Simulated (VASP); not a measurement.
# Bi (P6_3/mmc) in VASP: further runs, part 3 of 3

VASP 6.6.1.

### 4 Relaxation of cell and atoms, r2SCAN

File POSCAR:

```
Bi
1.0
    3.0945315840      0.0000000000      0.0000000000
   -1.5472657920      2.6799429646      0.0000000000
    0.0000000000      0.0000000000      4.7877257925
Bi
2
Direct
    0.3333333333      0.6666666667      0.2500000000
    0.6666666667      0.3333333333      0.7500000000
```

File INCAR.step1:

```
SYSTEM = Bi
ALGO = Normal
EDIFF = 1E-4
ENCUT = 600
GGA = PE
ISMEAR = 0
LASPH = .True.
LCHARG = .False.
LREAL = .False.
LWAVE = .True.
NELM = 60
PREC = Accurate
SIGMA = 0.1
```

File INCAR.step2:

```
SYSTEM = Bi
ALGO = Normal
EDIFF = 1E-6
EDIFFG = -0.05
ENCUT = 600
IBRION = 2
ISIF = 3
ISMEAR = 0
ISTART = 1
LASPH = .True.
LCHARG = .False.
LMIXTAU = .True.
LREAL = .False.
LWAVE = .False.
METAGGA = R2SCAN
NELM = 60
NSW = 80
PREC = Accurate
SIGMA = 0.1
```

File KPOINTS:

```
k-points
0
Gamma
  6 6 4
  0 0 0
```

Potentials or basis: VASP PAW PBE potentials, release 64 (Bi_d).

On the command line:

```sh
$ cat potpaw_PBE.64/Bi_d/POTCAR > POTCAR
$ cp INCAR.step1 INCAR
$ mpirun -np 1 vasp_std > vasp.out
$ cp INCAR.step2 INCAR
$ mpirun -np 1 vasp_std > vasp.out
```

OUTCAR:

```text
SYSTEM = Bi
   EDIFF = 1E-6
   EDIFFG = -0.05
   ENCUT = 600
   IBRION = 2
   ISIF = 3
   ISMEAR = 0
   ISTART = 1
   LASPH = .True.
   LREAL = .False.
   METAGGA = R2SCAN
   NELM = 60
   NSW = 80
   PREC = Accurate

 ion  position               nearest neighbor table
   1  0.333  0.667  0.250-   2 2.99   2 2.99   2 2.99   2 2.99   2 2.99   2 2.99
   2  0.667  0.333  0.750-   1 2.99   1 2.99   1 2.99   1 2.99   1 2.99   1 2.99

  LATTYP: Found a hexagonal cell.
 ALAT       =     3.0945315840
 C/A-ratio  =     1.5471568677

  Lattice vectors:

 A1 = (   3.0945315840,   0.0000000000,   0.0000000000)
 A2 = (  -1.5472657920,   2.6799429646,   0.0000000000)
 A3 = (   0.0000000000,   0.0000000000,   4.7877257925)

Analysis of symmetry for initial positions (statically):
=====================================================================
 Subroutine PRICEL returns:
 Original cell was already a primitive cell.

 Routine SETGRP: Setting up the symmetry group for a
 hexagonal supercell.

 Subroutine GETGRP returns: Found 24 space group operations
 (whereof 12 operations were pure point group operations)
 out of a pool of 24 trial point group operations.

The static configuration has the point symmetry D_3d.
 The point group associated with its full space group is D_6h.

Analysis of symmetry for dynamics (positions and initial velocities):
=====================================================================
 Subroutine PRICEL returns:
 Original cell was already a primitive cell.

 Routine SETGRP: Setting up the symmetry group for a
 hexagonal supercell.

 Subroutine GETGRP returns: Found 24 space group operations
 (whereof 12 operations were pure point group operations)
 out of a pool of 24 trial point group operations.

The dynamic configuration has the point symmetry D_3d.
 The point group associated with its full space group is D_6h.

 Subroutine INISYM returns: Found 24 space group operations
 (whereof 12 operations are pure point group operations),
 and found     1 'primitive' translations

----------------------------------------------------------------------------------------

                                     Primitive cell

  volume of cell :      39.7054

  direct lattice vectors                    reciprocal lattice vectors
     3.094531584  0.000000000  0.000000000     0.323150685  0.186571135  0.000000000
    -1.547265792  2.679942965  0.000000000     0.000000000  0.373142270  0.000000000
     0.000000000  0.000000000  4.787725792     0.000000000  0.000000000  0.208867434

  length of vectors
     3.094531584  3.094531584  4.787725792     0.373142270  0.373142270  0.208867434

  position of ions in fractional coordinates (direct lattice)
     0.333333333  0.666666667  0.250000000
     0.666666667  0.333333333  0.750000000

  ion indices of the primitive-cell ions
   primitive index   ion index
                 1           1
                 2           2

----------------------------------------------------------------------------------------

 KPOINTS: k-points

Automatic generation of k-mesh.
 Grid dimensions read from file:
 generate k-points for:    6    6    4

 Generating k-lattice:

  Cartesian coordinates                     Fractional coordinates (reciprocal lattice)
     0.053858447  0.031095189  0.000000000     0.166666667 -0.000000000  0.000000000
     0.000000000  0.062190378  0.000000000     0.000000000  0.166666667  0.000000000
     0.000000000  0.000000000  0.052216858     0.000000000  0.000000000  0.250000000

  Length of vectors
     0.062190378  0.062190378  0.052216858

  Shift w.r.t. Gamma in fractional coordinates (k-lattice)
     0.000000000  0.000000000  0.000000000

 Subroutine IBZKPT returns following result:
 ===========================================

 Found     21 irreducible k-points:

 Following reciprocal coordinates:
            Coordinates               Weight
  0.000000  0.000000  0.000000      1.000000
  0.166667  0.000000  0.000000      6.000000
  0.333333  0.000000  0.000000      6.000000
  0.500000  0.000000  0.000000      3.000000
  0.166667  0.166667  0.000000      6.000000
  0.333333  0.166667  0.000000     12.000000
[... 13 lines left out ...]
  0.333333  0.166667  0.500000     12.000000
  0.333333  0.333333  0.500000      2.000000
   k-points           NKPTS =     21   k-points in BZ     NKDIM =     21   number of bands    NBANDS=     19
   number of dos      NEDOS =    301   number of ions     NIONS =      2
   total plane-waves  NPLWV =  31360
   dimension x,y,z NGX =    28 NGY =   28 NGZ =   40
   dimension x,y,z NGXF=    56 NGYF=   56 NGZF=   80
   ions per type =               2
   NGX,Y,Z   is equivalent  to a cutoff of  15.04, 15.04, 13.89 a.u.
   NGXF,Y,Z  is equivalent  to a cutoff of  30.08, 30.08, 27.78 a.u.
 SYSTEM =  Bi
   PREC   = accura    normal or accurate (medium, high low for compatibility)
   ISTART =      1    job   : 0-new  1-cont  2-samecut
   ICHARG =      0    charge: 1-file 2-atom 10-const
   ISPIN  =      1    spin polarized calculation?
   LNONCOLLINEAR =      F non collinear calculations
   LSORBIT =      F    spin-orbit coupling
   LASPH  =      T    aspherical Exc in radial PAW
   ENCUT  =  600.0 eV  44.10 Ry    6.64 a.u.   6.18  6.18  9.56*2*pi/ulx,y,z
   NELM   =     60;   NELMIN=  2; NELMDL=  0     # of ELM steps
   EDIFF  = 0.1E-05   stopping-criterion for ELM
   LREAL  =      F    real-space projection
   EDIFFG = -.5E-01   stopping-criterion for IOM
   NSW    =     80    number of steps for IOM
   IBRION =      2    ionic relax: 0-MD 1-quasi-New 2-CG
   NFREE  =      1    steps in history (QN), initial steepest desc. (CG)
   ISIF   =      3    stress and relaxation
   ISYM   =      2    0-nonsym 1-usesym 2-fastsym
   POTIM  = 0.5000    time-step for ionic-motion
   TEBEG  =    0.0;   TEEND  =   0.0 temperature during run
   PSTRESS=    0.0 pullay stress
   NELECT =      30.0000    total number of electrons
   NUPDOWN=      -1.0000    fix difference up-down
   EMIN   =  10.00;   EMAX   =-10.00  energy-range for DOS
   EFERMI =   0.00;   METHOD = LEGACY
   ISMEAR =     0;   SIGMA  =   0.10  broadening in eV -4-tet -1-fermi 0-gaus
   EFERMI_NEDOS =   21; number of points for ismear=-14 and -15
   IALGO  =     38    algorithm
   IMIX   =      4    mixing-type and parameters
     AMIX     =   0.40;   BMIX     =  1.00
     AMIX_MAG =   1.60;   BMIX_MAG =  1.00
  volume/ion in A,a.u.               =      19.85       133.97
  Fermi-wavevector in a.u.,A,eV,Ry     =   1.491072  2.817718 30.249782  2.223296
  Thomas-Fermi vector in A             =   2.603774
   LORBIT       =      0    0 simple, 1 ext, 2 COOP (PROOUT), +10 PAW based schemes
   METAGGA = R2SCAN    functional components
   LHFCALC =     F    Hartree Fock is set to
   AEXX    =    0.0000 exact exchange contribution
   IVDW    =     0    specifies the selected vdW correction
   LEPSILON=     F    determine dielectric tensor
   LRPA    =     F    only Hartree local field effects (RPA)
 conjugate gradient relaxation of ions
 non-spin polarized calculation
 Gauss-broadening in eV      SIGMA  =   0.10
  energy-cutoff  :      600.00
  volume of cell :       39.71
 maximum number of plane-waves:      1345
 NGX is ok and might be reduce to    28
   NGX = 13   NGY = 13   NGZ = 19

--------------------------------------- Ionic step        1  -------------------------------------------

 number of electron      30.0000007 magnetization

 Free energy of the ion-electron system (eV)
  ---------------------------------------------------
  ext. energy  EPLUGINS =         0.00000000
  ---------------------------------------------------
  free energy    TOTEN  =      -113.10182914 eV

  energy without entropy =     -113.09510972  energy(sigma->0) =     -113.09846943

 E-fermi :  15.0565     XC(G=0): -13.7407

 val. band max:       14.9297244772   @ k =   0.1667   0.0000   0.0000
 cond. band min:      15.0654385540   @ k =   0.1667   0.0000   0.5000
 fundamental gap:      0.1357140768
 Fermi energy:        15.0564692359
[... 1030 lines left out ...]
  FREE ENERGIE OF THE ION-ELECTRON SYSTEM (eV)
  ---------------------------------------------------
  free  energy   TOTEN  =      -116.5522334630 eV

  energy  without entropy=     -116.5498476216  energy(sigma->0) =     -116.55104054

[... ionic steps 4 to 7 ...]

--------------------------------------- Ionic step        8  -------------------------------------------

 number of electron      29.9999986 magnetization

------------------------ aborting loop because EDIFF is reached ----------------------------------------
[... 67 lines left out ...]
--------------------------------------- Ionic step       10  -------------------------------------------

 number of electron      29.9999984 magnetization

 Free energy of the ion-electron system (eV)
  ---------------------------------------------------
  ext. energy  EPLUGINS =         0.00000000
  ---------------------------------------------------
  free energy    TOTEN  =      -116.60524225 eV

  energy without entropy =     -116.60040039  energy(sigma->0) =     -116.60282132

 E-fermi :   8.3508     XC(G=0): -11.1584

 val. band max:        8.3479996360   @ k =   0.5000   0.0000   0.0000
 cond. band min:       8.4137364456   @ k =   0.1667   0.1667   0.5000
 fundamental gap:      0.0657368096
 Fermi energy:         8.3508033959
[... 489 lines left out ...]
  FREE ENERGIE OF THE ION-ELECTRON SYSTEM (eV)
  ---------------------------------------------------
  free  energy   TOTEN  =      -116.6052422502 eV

  energy  without entropy=     -116.6004003880  energy(sigma->0) =     -116.60282132

 reached required accuracy - stopping structural energy minimisation
```

OUTCAR.step1:

```text
SYSTEM = Bi
   EDIFF = 1E-4
   ENCUT = 600
   GGA = PE
   ISMEAR = 0
   LASPH = .True.
   LREAL = .False.
[... 680 lines left out ...]
     -0.00000      1.78663      1.19693         0.000000      0.000000      0.000000
      1.54727      0.89331      3.59079        -0.000000     -0.000000      0.000000
 -----------------------------------------------------------------------------------
    total drift:                               -0.000000      0.000000      0.000000

  FREE ENERGIE OF THE ION-ELECTRON SYSTEM (eV)
  ---------------------------------------------------
  free  energy   TOTEN  =        -4.0183531846 eV

  energy  without entropy=       -4.0116742048  energy(sigma->0) =       -4.01501369
```

OSZICAR.step1:

```text
N       E                     dE             d eps       ncg     rms          rms(c)
DAV:   1     0.310723071711E+03    0.31072E+03   -0.18168E+04   798   0.249E+03
DAV:   2     0.189336514401E+02   -0.29179E+03   -0.28645E+03   798   0.523E+02
DAV:   3    -0.330392515129E+01   -0.22238E+02   -0.21785E+02   927   0.160E+02
DAV:   4    -0.404389505084E+01   -0.73997E+00   -0.73318E+00   947   0.284E+01
DAV:   5    -0.408120204401E+01   -0.37307E-01   -0.37264E-01  1109   0.581E+00    0.136E+00
DAV:   6    -0.404055912263E+01    0.40643E-01   -0.34341E-02  1092   0.221E+00    0.719E-01
DAV:   7    -0.401907245443E+01    0.21487E-01   -0.12418E-02  1065   0.159E+00    0.103E-01
DAV:   8    -0.401834138657E+01    0.73107E-03   -0.71792E-04   891   0.297E-01    0.294E-02
DAV:   9    -0.401835318458E+01   -0.11798E-04   -0.23675E-05   477   0.762E-02
   1 F= -.40183532E+01 E0= -.40150137E+01  d E =-.667898E-02
```

Wall time 27 min (1 thread of Intel Xeon 8259CL, shared host); peak memory 0.19 GiB.

Results:

- Free energy: -116.6052 eV
- Relaxed volume: 30.77 Å³/atom
- Relaxed cell: a = 3.480 Å, b = 3.480 Å, c = 5.868 Å, α = 90.00°, β = 90.00°, γ = 120.00°
- Space group after relaxing (to 0.1 Å): P6_3/mmc (No. 194)
- Energy gained by relaxing: 1751.7 meV/atom
- Ionic steps: 10
- Pressure after relaxing: 0.3 GPa
- Band gap on the k mesh: zero (bands 15 and 16 overlap by 7.64 eV)

The path:
```tsv
step	energy change (eV)	largest force (eV/Å)	pressure (GPa)	volume (Å³)
1	0.0000	0.0000	73.14	39.71
2	-0.7750	0.0000	-8.18	117.60
3	-3.4504	0.0000	-2.93	65.66
4	-3.4735	0.0000	-1.64	63.93
5	-3.4812	0.0000	-0.18	62.24
6	-3.4806	0.0000	-0.65	62.76
7	-3.5007	0.0000	-0.57	62.47
8	-3.5028	0.0000	-0.46	62.32
9	-3.5028	0.0000	-0.47	62.33
10	-3.5034	0.0000	0.26	61.55
```

Final structure:
```yaml
crystal:
  lattice:
    - [3.48013, 0.00000, 0.00000]
    - [-1.74007, 3.01388, 0.00000]
    - [0.00000, 0.00000, 5.86782]
  atoms:
    - { symbol: Bi, position: [0.33333, 0.66667, 0.25000] }
    - { symbol: Bi, position: [0.66667, 0.33333, 0.75000] }
```

Levels at points of the mesh, in eV from the Fermi level:
| k point | band 13 | band 14 | band 15 | band 16 | band 17 | band 18 |
| --- | --- | --- | --- | --- | --- | --- |
| (0.00, 0.00, 0.00) | -5.94 | 3.60 | 3.60 | 4.56 | 5.16 | 5.16 |
| (0.50, 0.00, 0.00) | -5.08 | -3.73 | -2.36 | 0.00 | 0.31 | 3.24 |
| (0.00, 0.00, 0.50) | -1.69 | -1.69 | 4.34 | 4.34 | 4.34 | 4.34 |
| (0.50, 0.00, 0.50) | -5.46 | -5.46 | 1.13 | 1.13 | 1.48 | 1.48 |

Caveat: the k points lie up to 0.35 Å⁻¹ apart in the final cell, too coarse for converged energies and pressures of a metal; the volume moved by over 15 % at a fixed basis, so the end points are rough; the PAW data sets were made with another functional, which shifts forces and pressure a little; spin-orbit coupling is left out, which moves the levels of the heavy elements. Zero-point motion and thermal expansion aren't in these numbers.

### 5 Single point, r2SCAN

This run uses another cell than the first one, of 31.09 Å³/atom.

File POSCAR:

```
Bi
1.0
    3.5068367310      0.0000000000      0.0000000000
   -1.7534183655      3.0370096959      0.0000000000
    0.0000000000      0.0000000000      5.8381105747
Bi
2
Direct
    0.3333333333      0.6666666667      0.2500000000
    0.6666666667      0.3333333333      0.7500000000
```

File INCAR.step1:

```
PREC = Accurate ; ENCUT = 520
ISMEAR = 0 ; SIGMA = 0.1
LREAL = F ; LASPH = T
NELM = 80 ; NBANDS = 22
GGA = PE ; ALGO = Normal
EDIFF = 1E-4 ; LWAVE = T
LCHARG = F
```

File INCAR.step2:

```
PREC = Accurate ; ENCUT = 520
EDIFF = 1E-6 ; ISMEAR = 0
SIGMA = 0.1 ; LREAL = F
LASPH = T ; NELM = 80
ALGO = Normal ; ISIF = 2
LWAVE = F ; LCHARG = F
METAGGA = R2SCAN ; LMIXTAU = T
NBANDS = 22 ; ISTART = 1
```

File KPOINTS:

```
Automatic mesh
0
Gamma
  12 12 8
```

On the command line:

```sh
$ cat potpaw_PBE.64/Bi_d/POTCAR > POTCAR
$ cp INCAR.step1 INCAR
$ mpirun -np 1 vasp_std > vasp.out
$ cp INCAR.step2 INCAR
$ mpirun -np 1 vasp_std > vasp.out
```

Wall time 9.7 min (1 thread of Intel Xeon 8259CL, shared host); peak memory 0.26 GiB.

The run converged. Its results:

| Quantity | Value |
| --- | --- |
| Free energy | -116.5063 eV |
| Pressure | -0.1 GPa |
| Band gap on the k mesh | zero (bands 15 and 16 overlap by 7.40 eV) |

Levels at points of the mesh, in eV from the Fermi level:
| k point | band 12 | band 13 | band 14 | band 15 | band 16 | band 17 | band 18 | band 19 |
| --- | --- | --- | --- | --- | --- | --- | --- | --- |
| (0.00, 0.00, 0.00) | -11.40 | -5.65 | 3.63 | 3.63 | 4.91 | 5.22 | 5.22 | 7.72 |
| (0.50, 0.00, 0.00) | -10.20 | -4.76 | -3.38 | -2.14 | 0.21 | 0.43 | 3.43 | 5.27 |
| (0.00, 0.00, 0.50) | -13.23 | -1.35 | -1.35 | 4.38 | 4.38 | 4.38 | 4.38 | 8.64 |
| (0.50, 0.00, 0.50) | -10.68 | -5.18 | -5.18 | 1.39 | 1.39 | 1.63 | 1.63 | 6.08 |

Caveat: the PAW data sets were made with another functional, which shifts forces and pressure a little; spin-orbit coupling is left out, which moves the levels of the heavy elements.

### 6 The runs side by side

```tsv
task	cell	k mesh	cutoff (eV)	gap on the mesh (eV)	pressure (GPa)
single point	a = 3.095, b = 3.095, c = 4.788 Å, angles 90.0, 90.0, 120.0°, 2 atoms	6 × 6 × 4	520	none	73.1
single point	a = 3.494, b = 3.494, c = 5.843 Å, angles 90.0, 90.0, 120.0°, 2 atoms	6 × 6 × 4	520	none	0.0
relaxation of cell and atoms	relaxed from a = 3.095, b = 3.095, c = 4.788 Å, angles 90.0, 90.0, 120.0°, 2 atoms	6 × 6 × 4	600	none	0.3
single point	a = 3.507, b = 3.507, c = 5.838 Å, angles 90.0, 90.0, 120.0°, 2 atoms	12 × 12 × 8	520	none	-0.1
```

Alike in all rows: level r2SCAN; potentials or basis VASP PAW PBE potentials, release 64 (Bi_d); no spin polarisation; smearing gaussian 0.1 eV.

Caveats: some runs use coarse meshes; the PAW data sets were made with another functional, which shifts forces and pressure a little; spin-orbit coupling is left out, which moves the levels of the heavy elements; the volume moved by over 15 % at a fixed basis, so the end points are rough (at least some runs).

Total energies depend on the potentials used, so only differences within one code and one set of settings carry meaning.
